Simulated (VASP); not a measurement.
# AlCo in VASP: single point with PBE

Aim: the single point of AlCo with PBE.

Program: VASP 6.6.1. These are calculated values, not measurements. Logs are shortened: lines on timing, memory, paths and dates and some standing lists are left out, and cuts for length are marked.

## Step 1: The cell of the first run

The cell holds a slab with vacuum, 6 atoms: a = 2.853 Å, b = 4.034 Å, c = 20.035 Å, α = 90.00°, β = 90.00°, γ = 90.00°.

## Step 2: Single point, PBE

POSCAR

```
AlCo
1.0
    2.8528193273      0.0000000000      0.0000000000
    0.0000000000      4.0344957836      0.0000000000
    0.0000000000      0.0000000000     20.0345000000
Co Al
3 3
Direct
    0.7500000000      0.2500000000      0.3993112934
    0.7500000000      0.7500000000      0.5000000000
    0.7500000000      0.2500000000      0.6006887066
    0.2500000000      0.7500000000      0.3993112934
    0.2500000000      0.2500000000      0.5000000000
    0.2500000000      0.7500000000      0.6006887066
```

INCAR.step1

```
SYSTEM = AlCo
ALGO = Normal ; DIPOL = 0.5 0.5 0.500
EDIFF = 1E-6 ; ENCUT = 520
GGA = PE ; IDIPOL = 3
ISIF = 2 ; ISMEAR = -1
LASPH = .True. ; LCHARG = .True.
LDIPOL = .True. ; LMAXMIX = 4
LREAL = .False. ; LWAVE = .False.
NBANDS = 27 ; NELM = 80
PREC = Accurate ; SIGMA = 0.1
```

KPOINTS.step1

```
k-points
0
Gamma
  13 9 1
  0 0 0
```

INCAR.step2

```
SYSTEM = AlCo
ALGO = Normal ; DIPOL = 0.5 0.5 0.500
EDIFF = 1E-6 ; ENCUT = 520
GGA = PE ; ICHARG = 11
IDIPOL = 3 ; ISIF = 2
ISMEAR = -5 ; LASPH = .True.
LCHARG = .False. ; LDIPOL = .True.
LMAXMIX = 4 ; LORBIT = 10
LREAL = .False. ; LWAVE = .False.
NEDOS = 1001 ; NELM = 80
PREC = Accurate ; SIGMA = 0.1
```

KPOINTS.step2

```
k-points
0
Gamma
  20 14 1
  0 0 0
```

Potentials or basis: VASP PAW PBE potentials, release 64 (Co, Al).

Run with:

```console
> cat potpaw_PBE.64/Co/POTCAR potpaw_PBE.64/Al/POTCAR > POTCAR
> cp INCAR.step1 INCAR
> cp KPOINTS.step1 KPOINTS
> mpirun -np 1 vasp_std > vasp.out
> cp INCAR.step2 INCAR
> cp KPOINTS.step2 KPOINTS
> mpirun -np 1 vasp_std > vasp.out
```

OUTCAR:

```text
SYSTEM = AlCo
   EDIFF = 1E-6
   ENCUT = 520
   GGA = PE
   ICHARG = 11
   ISIF = 2
   ISMEAR = -5
   LASPH = .True.
   LORBIT = 10
   LREAL = .False.
   NELM = 80
   PREC = Accurate

 ion  position               nearest neighbor table
   1  0.750  0.250  0.399-   4 2.47   4 2.47   4 2.47   4 2.47   5 2.47   5 2.47   2 2.85   2 2.85

   2  0.750  0.750  0.500-   5 2.47   5 2.47   5 2.47   5 2.47   4 2.47   6 2.47   6 2.47   4 2.47
                             1 2.85   1 2.85   3 2.85   3 2.85
   3  0.750  0.250  0.601-   6 2.47   6 2.47   6 2.47   6 2.47   5 2.47   5 2.47   2 2.85   2 2.85

   4  0.250  0.750  0.399-   1 2.47   1 2.47   1 2.47   1 2.47   2 2.47   2 2.47   5 2.85   5 2.85

   5  0.250  0.250  0.500-   2 2.47   2 2.47   2 2.47   2 2.47   1 2.47   3 2.47   3 2.47   1 2.47
                             6 2.85   4 2.85   4 2.85   6 2.85
   6  0.250  0.750  0.601-   3 2.47   3 2.47   3 2.47   3 2.47   2 2.47   2 2.47   5 2.85   5 2.85

  LATTYP: Found a simple orthorhombic cell.
 ALAT       =     2.8528193273
 B/A-ratio  =     1.4142135623
 C/A-ratio  =     7.0227020016

  Lattice vectors:

 A1 = (   2.8528193273,   0.0000000000,   0.0000000000)
 A2 = (   0.0000000000,   4.0344957836,   0.0000000000)
 A3 = (   0.0000000000,   0.0000000000,  20.0345000000)

Analysis of symmetry for initial positions (statically):
=====================================================================
 Subroutine PRICEL returns:
 Original cell was already a primitive cell.

 Routine SETGRP: Setting up the symmetry group for a
 simple orthorhombic supercell.

 Subroutine GETGRP returns: Found  8 space group operations
 (whereof  2 operations were pure point group operations)
 out of a pool of  8 trial point group operations.

The static configuration has the point symmetry C_1h.
 The point group associated with its full space group is D_2h.

Analysis of symmetry for dynamics (positions and initial velocities):
=====================================================================
 Subroutine PRICEL returns:
 Original cell was already a primitive cell.

 Routine SETGRP: Setting up the symmetry group for a
 simple orthorhombic supercell.

 Subroutine GETGRP returns: Found  8 space group operations
 (whereof  2 operations were pure point group operations)
 out of a pool of  8 trial point group operations.

The dynamic configuration has the point symmetry C_1h.
 The point group associated with its full space group is D_2h.

 Subroutine INISYM returns: Found  8 space group operations
 (whereof  2 operations are pure point group operations),
 and found     1 'primitive' translations

[... 127 lines left out ...]
  Thomas-Fermi vector in A             =   2.002018
   LORBIT       =     10    0 simple, 1 ext, 2 COOP (PROOUT), +10 PAW based schemes
   GGA     = PE    functional components
   LHFCALC =     F    Hartree Fock is set to
   AEXX    =    0.0000 exact exchange contribution
   IVDW    =     0    specifies the selected vdW correction
   LEPSILON=     F    determine dielectric tensor
   LRPA    =     F    only Hartree local field effects (RPA)
 non-spin polarized calculation
 Fermi weights with tetrahedron method with Bloechl corrections
  energy-cutoff  :      520.00
  volume of cell :      230.59
 maximum number of plane-waves:      6263
 NGX is ok and might be reduce to    24

 number of electron      35.9999990 magnetization

 dipolmoment           0.000000      0.000000      0.000000 electrons x Angstroem

 Free energy of the ion-electron system (eV)
  ---------------------------------------------------
  ext. energy  EPLUGINS =         0.00000000
  ---------------------------------------------------
  free energy    TOTEN  =       -32.75158020 eV

  energy without entropy =      -32.75158020  energy(sigma->0) =      -32.75158020

 E-fermi :  -0.2248     XC(G=0):  -4.7500

 val. band max:       -0.1961455881   @ k =   0.5000   0.2143   0.0000
 cond. band min:      -0.2235681224   @ k =   0.0000   0.3571   0.0000
 fundamental gap:     -0.0274225343
 Fermi energy:        -0.2248353661

 k-point     1 :       0.0000    0.0000    0.0000
  band No.  band energies     occupation
      1     -10.1506      2.00000
      2      -7.9986      2.00000
      3      -5.5388      2.00000
      4      -3.1984      2.00000
      5      -2.7147      2.00000
      6      -2.5719      2.00000
[... 589 lines left out ...]
     21       0.9276      0.00000
     22       3.0025      0.00000

 [... further k-points ...]

------------------------ aborting loop because EDIFF is reached ----------------------------------------

 vacuum level on the upper side and lower side of the slab       (xc-potential included)        -0.561        -0.561

  FORCE on cell =-STRESS in cart. coord.  units (eV):
  Direction    XX          YY          ZZ          XY          YZ          ZX
  --------------------------------------------------------------------------------------
  -------------------------------------------------------------------------------------
  Total       -2.6631280     -0.7865768      1.7567134      0.0000000      0.0000000      0.0000000
  in kB      -18.5037851     -5.4652457     12.2058901      0.0000000      0.0000000      0.0000000
  external PRESSURE =      -3.9210469 kB  Pullay stress =       0.0000000 kB

 VOLUME and BASIS-vectors are now :
 -----------------------------------------------------------------------------
  energy-cutoff  :      520.00
  volume of cell :      230.59
      direct lattice vectors                 reciprocal lattice vectors
     2.852819327  0.000000000  0.000000000     0.350530435  0.000000000  0.000000000
     0.000000000  4.034495784  0.000000000     0.000000000  0.247862448  0.000000000
     0.000000000  0.000000000 20.034500000     0.000000000  0.000000000  0.049913899

 POSITION                                       TOTAL-FORCE (eV/Angst)
 -----------------------------------------------------------------------------------
      2.13961      1.00862      8.00000         0.000000      0.000000      0.641669
      2.13961      3.02587     10.01725        -0.000000     -0.000000      0.000000
      2.13961      1.00862     12.03450         0.000000      0.000000     -0.641669
      0.71320      3.02587      8.00000        -0.000000     -0.000000     -0.469511
      0.71320      1.00862     10.01725        -0.000000     -0.000000      0.000000
      0.71320      3.02587     12.03450        -0.000000     -0.000000      0.469511
 -----------------------------------------------------------------------------------
    total drift:                                0.000000      0.000000      0.000000

  FREE ENERGIE OF THE ION-ELECTRON SYSTEM (eV)
  ---------------------------------------------------
  free  energy   TOTEN  =       -32.7515802028 eV

  energy  without entropy=      -32.7515802028  energy(sigma->0) =      -32.75158020

 vacuum level on the upper side and lower side of the slab         4.094         4.094

 total charge

# of ion       s       p       d       tot
------------------------------------------
    1        0.412   0.386   7.457   8.254
    2        0.438   0.479   7.535   8.452
    3        0.412   0.386   7.457   8.254
    4        0.424   0.382   0.000   0.806
    5        0.396   0.424   0.000   0.820
    6        0.424   0.382   0.000   0.806
--------------------------------------------------
tot          2.505   2.437  22.449  27.392
```

Wall time 15 min (1 thread of Intel Xeon 8259CL, shared host); peak memory 0.57 GiB.

What came out:

```yaml
Valence_electrons_inside_the_program's_atomic_spheres: Co 8.25, 8.45 (each value once); Al 0.81, 0.82 (each value once)
```

Caveat: the run has no spin polarisation; tetrahedron occupations give inexact forces and stress in metals.
